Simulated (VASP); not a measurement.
**MgCd2Se: single point with PBE**

Crystal: MgCd2Se.

```xyz
4
Lattice="4.7821 0.0000 0.0000 -2.3910 4.1414 0.0000 0.0000 0.0000 5.3118" Properties=species:S:1:pos:R:3 pbc="T T T"
Mg    0.0000    0.0000    2.6559
Cd    0.0000    2.7609    3.7952
Cd    2.3910    1.3805    1.5166
Se    0.0000    0.0000    0.0000
```

The cell was generated, and may not be a known phase.

```json
{
 "Program": "VASP 6.6.1",
 "Task": "single point",
 "Functional": "PBE",
 "Potentials or basis": "VASP PAW PBE potentials, release 64 (Mg, Cd, Se)",
 "Cutoff": "600 eV",
 "k mesh": "5 × 5 × 4",
 "Occupations": "gaussian, width 0.2 eV",
 "Spin": "no spin polarisation"
}
```

The pressure is 0.1 GPa, the largest force is 0.041 eV/Å and the band gap on the k mesh is zero (bands 16 and 17 overlap by 0.64 eV).

Forces in eV/Å, atoms in the order of the input:
```
Mg   0.000  0.000  0.000
Cd   0.000  0.000 -0.041
Cd   0.000  0.000  0.041
Se   0.000  0.000  0.000
```

Stress tensor (GPa, compression positive):
```
-0.09  0.00  0.00
 0.00 -0.09  0.00
 0.00  0.00  0.38
```

Levels at points of the mesh, in eV from the Fermi level:
```tsv
k point	band 13	band 14	band 15	band 16	band 17	band 18	band 19	band 20
(0.00, 0.00, 0.00)	-4.46	-2.37	-2.37	0.53	1.61	2.00	2.00	4.10
(0.00, 0.00, 0.50)	-2.30	-2.30	-1.71	-1.52	2.35	2.35	3.39	3.39
```

Wall time 58 s on 1 thread of Intel Xeon 8481C, on a shared host, peak memory 0.27 GiB.

Caveat: semilocal functionals underestimate gaps, and a narrow one can read as zero.
